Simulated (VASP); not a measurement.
# SiGeO4 (Cmmm) in VASP: single point with PBE

Aim: the single point of SiGeO4 with PBE.

Everything below comes from runs of VASP 6.6.1. Logs are shortened: lines on timing, memory, paths and dates and some standing lists are left out, and cuts for length are marked.

## Step 1: The cell of the first run

The structure is orthorhombic, space group Cmmm (No. 65). Conventional cell: a = 6.129 Å, b = 6.203 Å, c = 2.798 Å, α = 90.00°, β = 90.00°, γ = 90.00°. Within 2.4 Å of Si (site symmetry mmm) lie 6 O at 1.81 to 1.82 Å. Ge (site symmetry mmm) has 6 O at 1.87 to 1.96 Å within 2.5 Å. Within 2.4 Å of O (site symmetry m2m) lie 2 Si at 1.81 Å and 1 Ge at 1.96 Å and 1 O at 2.29 Å. Within 2.6 Å of O (site symmetry 2mm) lie 1 Si at 1.82 Å and 2 Ge at 1.87 Å and 5 O at 2.49 to 2.57 Å.

## Step 2: Single point, PBE

POSCAR

```
SiGeO4
1.0
    3.0642732930     -3.1014609760      0.0000000000
    3.0642732930      3.1014609760      0.0000000000
    0.0000000000      0.0000000000      2.7984525287
Si Ge O
1 1 4
Direct
    0.5000000000      0.5000000000      0.5000000000
    0.0000000000      0.0000000000      0.0000000000
    0.6846658998      0.3153341002      0.0000000000
    0.2027643218      0.2027643218      0.5000000000
    0.3153341002      0.6846658998      0.0000000000
    0.7972356782      0.7972356782      0.5000000000
```

INCAR.step1

```
SYSTEM = SiGeO4
ALGO     = Normal         ! electronic algorithm
EDIFF    = 1E-6           ! SCF threshold, eV
ENCUT    = 520            ! plane-wave cutoff, eV
GGA      = PE             ! functional
GGA_COMPAT= .False.      
ISIF     = 2              ! what is computed and relaxed
ISMEAR   = 0              ! smearing method
LASPH    = .True.         ! aspherical terms in the spheres
LCHARG   = .True.         ! write CHGCAR
LORBIT   = 11             ! projections on sites
LREAL    = .False.        ! projectors in reciprocal space
LWAVE    = .False.        ! write WAVECAR
NBANDS   = 30             ! bands
NEDOS    = 2001           ! points of the DOS
NELM     = 120            ! most SCF steps
PREC     = Accurate       ! precision mode
SIGMA    = 0.02           ! smearing width, eV
```

KPOINTS.step1

```
k-points
0
Gamma
  6 6 8
  0 0 0
```

INCAR.step2

```
SYSTEM = SiGeO4
ALGO     = Normal         ! electronic algorithm
EDIFF    = 1E-6           ! SCF threshold, eV
ENCUT    = 520            ! plane-wave cutoff, eV
GGA      = PE             ! functional
GGA_COMPAT= .False.      
ICHARG   = 11             ! starting density
ISIF     = 2              ! what is computed and relaxed
ISMEAR   = -5             ! smearing method
LASPH    = .True.         ! aspherical terms in the spheres
LCHARG   = .False.        ! write CHGCAR
LORBIT   = 11             ! projections on sites
LREAL    = .False.        ! projectors in reciprocal space
LWAVE    = .False.        ! write WAVECAR
NEDOS    = 2001           ! points of the DOS
NELM     = 120            ! most SCF steps
PREC     = Accurate       ! precision mode
SIGMA    = 0.02           ! smearing width, eV
```

KPOINTS.step2

```
k-points
0
Gamma
  9 9 12
  0 0 0
```

Potentials or basis: VASP PAW PBE potentials, release 64 (Si, Ge_d, O).

Command:

```sh
$ cat potpaw_PBE.64/Si/POTCAR potpaw_PBE.64/Ge_d/POTCAR potpaw_PBE.64/O/POTCAR > POTCAR
$ cp INCAR.step1 INCAR
$ cp KPOINTS.step1 KPOINTS
$ mpirun -np 1 vasp_std > vasp.out
$ cp INCAR.step2 INCAR
$ cp KPOINTS.step2 KPOINTS
$ mpirun -np 1 vasp_std > vasp.out
```

OUTCAR:

```text
SYSTEM = SiGeO4
   EDIFF = 1E-6
   ENCUT = 520
   GGA = PE
   ICHARG = 11
   ISIF = 2
   ISMEAR = -5
   LASPH = .True.
   LORBIT = 11
   LREAL = .False.
   NELM = 120
   PREC = Accurate

 ion  position               nearest neighbor table
   1  0.500  0.500  0.500-   3 1.81   5 1.81   3 1.81   5 1.81   4 1.82   6 1.82
   2  0.000  0.000  0.000-   4 1.87   6 1.87   4 1.87   6 1.87   5 1.96   3 1.96
   3  0.685  0.315  0.000-   1 1.81   1 1.81   2 1.96
   4  0.203  0.203  0.500-   1 1.82   2 1.87   2 1.87
   5  0.315  0.685  0.000-   1 1.81   1 1.81   2 1.96
   6  0.797  0.797  0.500-   1 1.82   2 1.87   2 1.87

  LATTYP: Found a base centered orthorhombic cell.
 ALAT       =     6.1285465860
 B/A-ratio  =     1.0121358898
 C/A-ratio  =     0.4566258067

  Lattice vectors:

 A1 = (   3.0642732930,  -3.1014609760,   0.0000000000)
 A2 = (   3.0642732930,   3.1014609760,   0.0000000000)
 A3 = (   0.0000000000,   0.0000000000,   2.7984525287)

Analysis of symmetry for initial positions (statically):
=====================================================================
 Subroutine PRICEL returns:
 Original cell was already a primitive cell.

 Routine SETGRP: Setting up the symmetry group for a
 base centered orthorhombic supercell.

 Subroutine GETGRP returns: Found  8 space group operations
 (whereof  8 operations were pure point group operations)
 out of a pool of  8 trial point group operations.

The static configuration has the point symmetry D_2h.

Analysis of symmetry for dynamics (positions and initial velocities):
=====================================================================
 Subroutine PRICEL returns:
 Original cell was already a primitive cell.

 Routine SETGRP: Setting up the symmetry group for a
 base centered orthorhombic supercell.

 Subroutine GETGRP returns: Found  8 space group operations
 (whereof  8 operations were pure point group operations)
 out of a pool of  8 trial point group operations.

The dynamic configuration has the point symmetry D_2h.

 Subroutine INISYM returns: Found  8 space group operations
 (whereof  8 operations are pure point group operations),
 and found     1 'primitive' translations

----------------------------------------------------------------------------------------

                                     Primitive cell

  volume of cell :      53.1914

  direct lattice vectors                    reciprocal lattice vectors
     3.064273293 -3.101460976  0.000000000     0.163170825 -0.161214345  0.000000000
     3.064273293  3.101460976  0.000000000     0.163170825  0.161214345  0.000000000
     0.000000000  0.000000000  2.798452529     0.000000000  0.000000000  0.357340348

  length of vectors
     4.359911811  4.359911811  2.798452529     0.229379125  0.229379125  0.357340348

  position of ions in fractional coordinates (direct lattice)
     0.500000000  0.500000000  0.500000000
     0.000000000  0.000000000  0.000000000
     0.684665900  0.315334100  0.000000000
     0.202764322  0.202764322  0.500000000
     0.315334100  0.684665900  0.000000000
     0.797235678  0.797235678  0.500000000

  ion indices of the primitive-cell ions
   primitive index   ion index
                 1           1
                 2           2
                 3           3
                 4           4
                 5           5
                 6           6

----------------------------------------------------------------------------------------

 KPOINTS: k-points

Automatic generation of k-mesh.
 Grid dimensions read from file:
 generate k-points for:    9    9   12

 Generating k-lattice:

  Cartesian coordinates                     Fractional coordinates (reciprocal lattice)
     0.018130092 -0.017912705  0.000000000     0.111111111  0.000000000  0.000000000
     0.018130092  0.017912705  0.000000000     0.000000000  0.111111111  0.000000000
     0.000000000  0.000000000  0.029778362     0.000000000  0.000000000  0.083333333

  Length of vectors
     0.025486569  0.025486569  0.029778362

  Shift w.r.t. Gamma in fractional coordinates (k-lattice)
     0.000000000  0.000000000  0.000000000

 TETIRR: Found   1458 inequivalent tetrahedra from     5832

 Subroutine IBZKPT returns following result:
 ===========================================

 Found    175 irreducible k-points:

 Following reciprocal coordinates:
            Coordinates               Weight
  0.000000  0.000000  0.000000      1.000000
  0.111111 -0.000000  0.000000      4.000000
  0.222222 -0.000000  0.000000      4.000000
  0.333333 -0.000000  0.000000      4.000000
  0.444444 -0.000000  0.000000      4.000000
  0.111111  0.111111  0.000000      2.000000
[... 16 lines left out ...]
 -0.333333  0.333333  0.000000      2.000000
  0.444444  0.444444  0.000000      2.000000
 [... further k-points ...]
   k-points           NKPTS =    175   k-points in BZ     NKDIM =    175   number of bands    NBANDS=     25
   number of dos      NEDOS =   2001   number of ions     NIONS =      6
   total plane-waves  NPLWV =  24576
   dimension x,y,z NGX =    32 NGY =   32 NGZ =   24
   dimension x,y,z NGXF=    64 NGYF=   64 NGZF=   48
   ions per type =               1   1   4
   NGX,Y,Z   is equivalent  to a cutoff of  12.20, 12.20, 14.26 a.u.
   NGXF,Y,Z  is equivalent  to a cutoff of  24.40, 24.40, 28.52 a.u.
 SYSTEM =  SiGeO4
   PREC   = accura    normal or accurate (medium, high low for compatibility)
   ISTART =      0    job   : 0-new  1-cont  2-samecut
   ICHARG =     11    charge: 1-file 2-atom 10-const
   ISPIN  =      1    spin polarized calculation?
   LNONCOLLINEAR =      F non collinear calculations
   LSORBIT =      F    spin-orbit coupling
   LASPH  =      T    aspherical Exc in radial PAW
   ENCUT  =  520.0 eV  38.22 Ry    6.18 a.u.   8.11  8.11  5.20*2*pi/ulx,y,z
   NELM   =    120;   NELMIN=  2; NELMDL=  0     # of ELM steps
   EDIFF  = 0.1E-05   stopping-criterion for ELM
   LREAL  =      F    real-space projection
   EDIFFG = 0.1E-04   stopping-criterion for IOM
   NSW    =      0    number of steps for IOM
   IBRION =     -1    ionic relax: 0-MD 1-quasi-New 2-CG
   NFREE  =      0    steps in history (QN), initial steepest desc. (CG)
   ISIF   =      2    stress and relaxation
   ISYM   =      2    0-nonsym 1-usesym 2-fastsym
   POTIM  = 0.5000    time-step for ionic-motion
   TEBEG  =    0.0;   TEEND  =   0.0 temperature during run
   PSTRESS=    0.0 pullay stress
   NELECT =      42.0000    total number of electrons
   NUPDOWN=      -1.0000    fix difference up-down
   EMIN   =  10.00;   EMAX   =-10.00  energy-range for DOS
   EFERMI =   0.00;   METHOD = LEGACY
   ISMEAR =    -5;   SIGMA  =   0.02  broadening in eV -4-tet -1-fermi 0-gaus
   EFERMI_NEDOS =   21; number of points for ismear=-14 and -15
   IALGO  =     38    algorithm
   IMIX   =      4    mixing-type and parameters
     AMIX     =   0.40;   BMIX     =  1.00
     AMIX_MAG =   1.60;   BMIX_MAG =  1.00
  volume/ion in A,a.u.               =       8.87        59.83
  Fermi-wavevector in a.u.,A,eV,Ry     =   1.513134  2.859408 31.151545  2.289574
  Thomas-Fermi vector in A             =   2.622965
   LORBIT       =     11    0 simple, 1 ext, 2 COOP (PROOUT), +10 PAW based schemes
   GGA     = PE    functional components
   LHFCALC =     F    Hartree Fock is set to
   AEXX    =    0.0000 exact exchange contribution
   IVDW    =     0    specifies the selected vdW correction
   LEPSILON=     F    determine dielectric tensor
   LRPA    =     F    only Hartree local field effects (RPA)
 non-spin polarized calculation
 Fermi weights with tetrahedron method with Bloechl corrections
  energy-cutoff  :      520.00
  volume of cell :       53.19
 maximum number of plane-waves:      1458

 number of electron      41.9999990 magnetization

 Free energy of the ion-electron system (eV)
  ---------------------------------------------------
  ext. energy  EPLUGINS =         0.00000000
  ---------------------------------------------------
  free energy    TOTEN  =       -42.25077090 eV

  energy without entropy =      -42.25077090  energy(sigma->0) =      -42.25077090

 E-fermi :   6.4848     XC(G=0): -12.0183

 val. band max:        6.4765092729   @ k =   0.0000   0.0000   0.0000
 cond. band min:       9.1830946198   @ k =   0.0000   0.0000   0.0000
 fundamental gap:      2.7065853469
 Fermi energy:         6.4847908701

 k-point     1 :       0.0000    0.0000    0.0000
  band No.  band energies     occupation
      1     -18.1623      2.00000
      2     -17.8824      2.00000
      3     -17.8343      2.00000
      4     -17.7720      2.00000
      5     -17.7677      2.00000
      6     -14.9826      2.00000
[... 17 lines left out ...]
     24      13.7053      0.00000
     25      14.0455      0.00000

 k-point     2 :       0.1111   -0.0000    0.0000
  band No.  band energies     occupation
      1     -18.1631      2.00000
      2     -17.8824      2.00000
      3     -17.8346      2.00000
      4     -17.7717      2.00000
      5     -17.7678      2.00000
      6     -14.9254      2.00000
[... 17 lines left out ...]
     24      13.7648      0.00000
     25      14.0591      0.00000

 k-point     3 :       0.2222   -0.0000    0.0000
  band No.  band energies     occupation
      1     -18.1649      2.00000
      2     -17.8825      2.00000
      3     -17.8356      2.00000
      4     -17.7712      2.00000
      5     -17.7678      2.00000
      6     -14.7559      2.00000
[... 17 lines left out ...]
     24      13.9510      0.00000
     25      14.1401      0.00000

 k-point     4 :       0.3333   -0.0000    0.0000
  band No.  band energies     occupation
      1     -18.1669      2.00000
      2     -17.8826      2.00000
      3     -17.8366      2.00000
      4     -17.7706      2.00000
      5     -17.7678      2.00000
      6     -14.4817      2.00000
[... 17 lines left out ...]
     24      14.2289      0.00000
     25      14.3608      0.00000
[... 477 lines left out ...]
 k-point    22 :      -0.4444    0.3333    0.0000
  band No.  band energies     occupation
      1     -18.1809      2.00000
      2     -17.8827      2.00000
      3     -17.8431      2.00000
      4     -17.7685      2.00000
      5     -17.7680      2.00000
      6     -13.7260      2.00000
[... 17 lines left out ...]
     24      15.1052      0.00000
     25      15.2149      0.00000

 k-point    23 :      -0.3333    0.3333    0.0000
  band No.  band energies     occupation
      1     -18.1775      2.00000
      2     -17.8827      2.00000
      3     -17.8414      2.00000
      4     -17.7690      2.00000
      5     -17.7679      2.00000
      6     -14.0257      2.00000
[... 17 lines left out ...]
     24      14.8912      0.00000
     25      15.0712      0.00000

 k-point    24 :       0.4444    0.4444    0.0000
  band No.  band energies     occupation
      1     -18.1848      2.00000
      2     -17.8828      2.00000
      3     -17.8449      2.00000
      4     -17.7680      2.00000
      5     -17.7680      2.00000
      6     -13.4575      2.00000
[... 17 lines left out ...]
     24      15.1664      0.00000
     25      15.4542      0.00000

 [... further k-points ...]

------------------------ aborting loop because EDIFF is reached ----------------------------------------

  FORCE on cell =-STRESS in cart. coord.  units (eV):
  Direction    XX          YY          ZZ          XY          YZ          ZX
  --------------------------------------------------------------------------------------
  -------------------------------------------------------------------------------------
  Total       -0.0155888      0.0056048      0.1163077      0.0000000      0.0000000      0.0000000
  in kB       -0.4695509      0.1688231      3.5033005      0.0000000      0.0000000      0.0000000
  external PRESSURE =       1.0675242 kB  Pullay stress =       0.0000000 kB

 VOLUME and BASIS-vectors are now :
 -----------------------------------------------------------------------------
  energy-cutoff  :      520.00
  volume of cell :       53.19
      direct lattice vectors                 reciprocal lattice vectors
     3.064273293 -3.101460976  0.000000000     0.163170825 -0.161214345  0.000000000
     3.064273293  3.101460976  0.000000000     0.163170825  0.161214345  0.000000000
     0.000000000  0.000000000  2.798452529     0.000000000  0.000000000  0.357340348

 POSITION                                       TOTAL-FORCE (eV/Angst)
 -----------------------------------------------------------------------------------
      3.06427      0.00000      1.39923         0.000000      0.000000      0.000000
      0.00000      0.00000      0.00000        -0.000000      0.000000      0.000000
      3.06427     -1.14547      0.00000         0.000000     -0.005568      0.000000
      1.24265      0.00000      1.39923         0.008660      0.000000     -0.000000
      3.06427      1.14547      0.00000         0.000000      0.005568      0.000000
      4.88590      0.00000      1.39923        -0.008660      0.000000      0.000000
 -----------------------------------------------------------------------------------
    total drift:                               -0.000000     -0.000000      0.000000

  FREE ENERGIE OF THE ION-ELECTRON SYSTEM (eV)
  ---------------------------------------------------
  free  energy   TOTEN  =       -42.2507708977 eV

  energy  without entropy=      -42.2507708977  energy(sigma->0) =      -42.25077090

 total charge

# of ion       s       p       d       tot
------------------------------------------
    1        0.578   0.812   0.000   1.390
    2        0.903   1.144  10.448  12.495
    3        1.551   3.601   0.000   5.152
    4        1.555   3.593   0.000   5.148
    5        1.551   3.601   0.000   5.152
    6        1.555   3.593   0.000   5.148
--------------------------------------------------
tot          7.692  16.344  10.448  34.484
```

It took 5.1 min on 1 thread of Oxide Virtual Turin-like, shared host; peak memory 0.28 GiB.

Results:

```yaml
Valence_electrons_inside_the_program's_atomic_spheres: Si 1.39; Ge 12.49; O 5.15
```
